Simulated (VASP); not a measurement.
# AlO2 (R3m) in VASP: notebook

The runs below take AlO2 through single point, relaxation of cell and atoms, with PBE.

All numbers are computed with VASP 6.6.1; they aren't measurements. Logs are shortened: lines on timing, memory, paths and dates and some standing lists are left out, and cuts for length are marked.

## (1) The cell of the first run

It takes space group R3m (No. 160, trigonal). Conventional cell: a = 4.552 Å, b = 4.552 Å, c = 11.024 Å, α = 90.00°, β = 90.00°, γ = 120.00°. Within 2.2 Å of Al (site symmetry 3m) lie 4 O at 1.66 to 1.91 Å. Al (site symmetry 3m) has 3 O at 2.07 Å within 2.7 Å. O (site symmetry m) has 2 Al at 1.91 to 2.07 Å and 4 O at 1.96 to 2.43 Å within 2.5 Å. Within 2.2 Å of O (site symmetry 3m) lie 1 Al at 1.66 Å.

## (2) Single point, PBE

INCAR reads:

```
  PREC = Accurate
  ENCUT = 520
  EDIFF = 1E-6
  ISMEAR = 0
  SIGMA = 0.1
  LREAL = F
  LASPH = T
  NELM = 60
  ALGO = Normal
  ISIF = 2
  LWAVE = F
  LCHARG = F
  GGA = PE
  NBANDS = 24
```

KPOINTS reads:

```
regular mesh
0
Gamma
  6 6 6
```

POSCAR reads:

```
AlO2
1.0
    2.2762257900      1.3141795700      3.6748121200
   -2.2762257900      1.3141795700      3.6748121200
    0.0000000000     -2.6283591400      3.6748121200
Al O
2 4
Direct
    0.7962158700      0.7962158700      0.7962158700
    0.1973551100      0.1973551100      0.1973551100
    0.4981296400      0.0665282100      0.4981296400
    0.4981296400      0.4981296400      0.0665282100
    0.0665282100      0.4981296400      0.4981296400
    0.9463506800      0.9463506800      0.9463506800
```

Potentials or basis: VASP PAW PBE potentials, release 64 (Al, O).

The run is started by

```sh
$ cat potpaw_PBE.64/Al/POTCAR potpaw_PBE.64/O/POTCAR > POTCAR
$ mpirun -np 1 vasp_std > vasp.out
```

OUTCAR:

```text
PREC = Accurate
   ENCUT = 520
   EDIFF = 1E-6
   ISMEAR = 0
   LREAL = F
   LASPH = T
   NELM = 60
   ISIF = 2
   GGA = PE

 ion  position               nearest neighbor table
   1  0.796  0.796  0.796-   6 1.66   4 1.91   5 1.91   3 1.91   2 2.73   2 2.73   2 2.73
   2  0.197  0.197  0.197-   4 2.07   3 2.07   5 2.07   1 2.73   1 2.73   1 2.73
   3  0.498  0.067  0.498-   1 1.91   4 1.96   5 1.96   2 2.07
   4  0.498  0.498  0.067-   1 1.91   3 1.96   5 1.96   2 2.07
   5  0.067  0.498  0.498-   1 1.91   4 1.96   3 1.96   2 2.07
   6  0.946  0.946  0.946-   1 1.66

  LATTYP: Found a trigonal (rhomboedric) cell.
 ALAT       =     4.5180212379
 COS(alpha) =     0.4923502942

  Lattice vectors:

 A1 = (   2.2762257900,   1.3141795700,   3.6748121200)
 A2 = (  -2.2762257900,   1.3141795700,   3.6748121200)
 A3 = (   0.0000000000,  -2.6283591400,   3.6748121200)

Analysis of symmetry for initial positions (statically):
=====================================================================
 Subroutine PRICEL returns:
 Original cell was already a primitive cell.

 Routine SETGRP: Setting up the symmetry group for a
 trigonal (rhombohedral) supercell.

 Subroutine GETGRP returns: Found  6 space group operations
 (whereof  6 operations were pure point group operations)
 out of a pool of 12 trial point group operations.

The static configuration has the point symmetry C_3v.

Analysis of symmetry for dynamics (positions and initial velocities):
=====================================================================
 Subroutine PRICEL returns:
 Original cell was already a primitive cell.

 Routine SETGRP: Setting up the symmetry group for a
 trigonal (rhombohedral) supercell.

 Subroutine GETGRP returns: Found  6 space group operations
 (whereof  6 operations were pure point group operations)
 out of a pool of 12 trial point group operations.

The dynamic configuration has the point symmetry C_3v.

 Subroutine INISYM returns: Found  6 space group operations
 (whereof  6 operations are pure point group operations),
 and found     1 'primitive' translations

----------------------------------------------------------------------------------------

                                     Primitive cell

  volume of cell :      65.9563

  direct lattice vectors                    reciprocal lattice vectors
     2.276225790  1.314179570  3.674812120     0.219661864  0.126821837  0.090707585
    -2.276225790  1.314179570  3.674812120    -0.219661864  0.126821837  0.090707585
     0.000000000 -2.628359140  3.674812120     0.000000000 -0.253643673  0.090707585

  length of vectors
     4.518021238  4.518021238  4.518021236     0.269375164  0.269375164  0.269375164

  position of ions in fractional coordinates (direct lattice)
     0.796215870  0.796215870  0.796215870
     0.197355110  0.197355110  0.197355110
     0.498129640  0.066528210  0.498129640
     0.498129640  0.498129640  0.066528210
     0.066528210  0.498129640  0.498129640
     0.946350680  0.946350680  0.946350680

  ion indices of the primitive-cell ions
   primitive index   ion index
                 1           1
                 2           2
                 3           3
                 4           4
                 5           5
                 6           6

----------------------------------------------------------------------------------------

 KPOINTS: regular mesh

Automatic generation of k-mesh.
 Grid dimensions read from file:
 generate k-points for:    6    6    6

 Generating k-lattice:

  Cartesian coordinates                     Fractional coordinates (reciprocal lattice)
     0.036610311  0.021136973  0.015117931     0.166666667  0.000000000  0.000000000
    -0.036610311  0.021136973  0.015117931     0.000000000  0.166666667  0.000000000
     0.000000000 -0.042273946  0.015117931     0.000000000  0.000000000  0.166666667

  Length of vectors
     0.044895861  0.044895861  0.044895861

  Shift w.r.t. Gamma in fractional coordinates (k-lattice)
     0.000000000  0.000000000  0.000000000

 Subroutine IBZKPT returns following result:
 ===========================================

 Found     32 irreducible k-points:

 Following reciprocal coordinates:
            Coordinates               Weight
  0.000000  0.000000  0.000000      1.000000
  0.166667  0.000000  0.000000      6.000000
  0.333333  0.000000  0.000000      6.000000
  0.500000  0.000000  0.000000      3.000000
  0.166667  0.166667  0.000000      6.000000
  0.333333  0.166667  0.000000     12.000000
[... 16 lines left out ...]
  0.500000  0.500000  0.166667      6.000000
 -0.333333  0.500000  0.166667     12.000000
 [... further k-points ...]
   k-points           NKPTS =     32   k-points in BZ     NKDIM =     32   number of bands    NBANDS=     24
   number of dos      NEDOS =    301   number of ions     NIONS =      6
   total plane-waves  NPLWV =  46656
   dimension x,y,z NGX =    36 NGY =   36 NGZ =   36
   dimension x,y,z NGXF=    72 NGYF=   72 NGZF=   72
   ions per type =               2   4
   NGX,Y,Z   is equivalent  to a cutoff of  13.25, 13.25, 13.25 a.u.
   NGXF,Y,Z  is equivalent  to a cutoff of  26.49, 26.49, 26.49 a.u.
 SYSTEM =  unknown system
   PREC   = accura    normal or accurate (medium, high low for compatibility)
   ISTART =      0    job   : 0-new  1-cont  2-samecut
   ICHARG =      2    charge: 1-file 2-atom 10-const
   ISPIN  =      1    spin polarized calculation?
   LNONCOLLINEAR =      F non collinear calculations
   LSORBIT =      F    spin-orbit coupling
   LASPH  =      T    aspherical Exc in radial PAW
   ENCUT  =  520.0 eV  38.22 Ry    6.18 a.u.   8.40  8.40  8.40*2*pi/ulx,y,z
   NELM   =     60;   NELMIN=  2; NELMDL= -5     # of ELM steps
   EDIFF  = 0.1E-05   stopping-criterion for ELM
   LREAL  =      F    real-space projection
   EDIFFG = 0.1E-04   stopping-criterion for IOM
   NSW    =      0    number of steps for IOM
   IBRION =     -1    ionic relax: 0-MD 1-quasi-New 2-CG
   NFREE  =      0    steps in history (QN), initial steepest desc. (CG)
   ISIF   =      2    stress and relaxation
   ISYM   =      2    0-nonsym 1-usesym 2-fastsym
   POTIM  = 0.5000    time-step for ionic-motion
   TEBEG  =    0.0;   TEEND  =   0.0 temperature during run
   PSTRESS=    0.0 pullay stress
   NELECT =      30.0000    total number of electrons
   NUPDOWN=      -1.0000    fix difference up-down
   EMIN   =  10.00;   EMAX   =-10.00  energy-range for DOS
   EFERMI =   0.00;   METHOD = LEGACY
   ISMEAR =     0;   SIGMA  =   0.10  broadening in eV -4-tet -1-fermi 0-gaus
   EFERMI_NEDOS =   21; number of points for ismear=-14 and -15
   IALGO  =     38    algorithm
   IMIX   =      4    mixing-type and parameters
     AMIX     =   0.40;   BMIX     =  1.00
     AMIX_MAG =   1.60;   BMIX_MAG =  1.00
  volume/ion in A,a.u.               =      10.99        74.18
  Fermi-wavevector in a.u.,A,eV,Ry     =   1.259012  2.379187 21.566737  1.585110
  Thomas-Fermi vector in A             =   2.392593
   LORBIT       =      0    0 simple, 1 ext, 2 COOP (PROOUT), +10 PAW based schemes
   GGA     = PE    functional components
   LHFCALC =     F    Hartree Fock is set to
   AEXX    =    0.0000 exact exchange contribution
   IVDW    =     0    specifies the selected vdW correction
   LEPSILON=     F    determine dielectric tensor
   LRPA    =     F    only Hartree local field effects (RPA)
 non-spin polarized calculation
 Gauss-broadening in eV      SIGMA  =   0.10
  energy-cutoff  :      520.00
  volume of cell :       65.96
 maximum number of plane-waves:      1807
 NGX is ok and might be reduce to    36
   NGX = 17   NGY = 17   NGZ = 17

 number of electron      29.9999996 magnetization

 Free energy of the ion-electron system (eV)
  ---------------------------------------------------
  ext. energy  EPLUGINS =         0.00000000
  ---------------------------------------------------
  free energy    TOTEN  =       -29.06802132 eV

  energy without entropy =      -29.04619561  energy(sigma->0) =      -29.05710847

 E-fermi :   4.6727     XC(G=0): -10.4839

 val. band max:        4.6627310690   @ k =  -0.1667   0.3333   0.1667
 cond. band min:       4.6984415257   @ k =   0.3333   0.3333   0.1667
 fundamental gap:      0.0357104566
 Fermi energy:         4.6726976222

 k-point     1 :       0.0000    0.0000    0.0000
  band No.  band energies     occupation
      1     -15.7929      2.00000
      2     -12.6183      2.00000
      3     -12.2369      2.00000
      4     -12.2369      2.00000
      5      -3.4736      2.00000
      6      -0.7566      2.00000
[... 16 lines left out ...]
     23      13.8724      0.00000
     24      15.4325      0.00000

 k-point     2 :       0.1667    0.0000    0.0000
  band No.  band energies     occupation
      1     -15.6654      2.00000
      2     -12.8210      2.00000
      3     -12.2846      2.00000
      4     -12.2492      2.00000
      5      -3.1915      2.00000
      6      -0.7979      2.00000
[... 16 lines left out ...]
     23      14.8395      0.00000
     24      15.6247      0.00000

 k-point     3 :       0.3333    0.0000    0.0000
  band No.  band energies     occupation
      1     -15.3388      2.00000
      2     -13.3335      2.00000
      3     -12.3290      2.00000
      4     -12.2737      2.00000
      5      -2.6305      2.00000
      6      -0.8857      2.00000
[... 16 lines left out ...]
     23      15.8541      0.00000
     24      16.8324      0.00000
[... 514 lines left out ...]
 k-point    23 :       0.5000    0.5000    0.1667
  band No.  band energies     occupation
      1     -15.2344      2.00000
      2     -13.1103      2.00000
      3     -12.6386      2.00000
      4     -12.3186      2.00000
      5      -3.3493      2.00000
      6      -1.3070      2.00000
[... 16 lines left out ...]
     23      14.1775      0.00000
     24      16.9118      0.00000

 k-point    24 :      -0.3333    0.5000    0.1667
  band No.  band energies     occupation
      1     -15.0679      2.00000
      2     -13.2536      2.00000
      3     -12.9527      2.00000
      4     -12.1465      2.00000
      5      -2.9740      2.00000
      6      -1.0548      2.00000
[... 16 lines left out ...]
     23      15.8793      0.00000
     24      16.5854      0.00000

 [... further k-points ...]
[... 5 lines left out ...]
  --------------------------------------------------------------------------------------
  -------------------------------------------------------------------------------------
  Total        7.6961815      7.6961815     -9.7191430      0.0000000     -0.0000000      0.0000000
  in kB      186.9517100    186.9517093   -236.0924569      0.0000000     -0.0000000      0.0000000
  external PRESSURE =      45.9369875 kB  Pullay stress =       0.0000000 kB

 VOLUME and BASIS-vectors are now :
 -----------------------------------------------------------------------------
  energy-cutoff  :      520.00
  volume of cell :       65.96
      direct lattice vectors                 reciprocal lattice vectors
     2.276225790  1.314179570  3.674812120     0.219661864  0.126821837  0.090707585
    -2.276225790  1.314179570  3.674812120    -0.219661864  0.126821837  0.090707585
     0.000000000 -2.628359140  3.674812120     0.000000000 -0.253643673  0.090707585

 POSITION                                       TOTAL-FORCE (eV/Angst)
 -----------------------------------------------------------------------------------
      0.00000      0.00000      8.77783         0.000000     -0.000000     -5.265183
      0.00000      0.00000      2.17573         0.000000     -0.000000      3.655161
      0.98242     -0.56720      3.90554         2.087248     -1.205073      0.808611
      0.00000      1.13440      3.90554         0.000000      2.410146      0.808611
     -0.98242     -0.56720      3.90554        -2.087248     -1.205073      0.808611
      0.00000      0.00000     10.43298         0.000000      0.000000     -0.815811
 -----------------------------------------------------------------------------------
    total drift:                                0.000000     -0.000000      0.000316

  FREE ENERGIE OF THE ION-ELECTRON SYSTEM (eV)
  ---------------------------------------------------
  free  energy   TOTEN  =       -29.0680213234 eV

  energy  without entropy=      -29.0461956072  energy(sigma->0) =      -29.05710847
```

Wall time 55 s (1 thread of Intel Xeon Platinum 8488C (Sapphire Rapids), shared host); peak memory 0.21 GiB.

Results:

- Free energy: -29.0680 eV
- Pressure: 4.6 GPa
- Largest force: 5.265 eV/Å
- Band gap on the k mesh: zero (band 15 reaches 5.43 eV, above the bottom of band 16 at 4.34 eV)

Forces in eV/Å, atoms in the order of the input:
```
Al   0.000  0.000 -5.265
Al   0.000  0.000  3.655
O    2.087 -1.205  0.809
O    0.000  2.410  0.809
O   -2.087 -1.205  0.809
O    0.000  0.000 -0.816
```

Stress tensor (GPa, compression positive):
```
 18.70   0.00   0.00
  0.00  18.70   0.00
  0.00   0.00 -23.61
```

Caveat: forces of over 1 eV/Å act on the atoms, so gaps and moduli don't describe the material at rest.

(Part 1 of 3 ends here.)
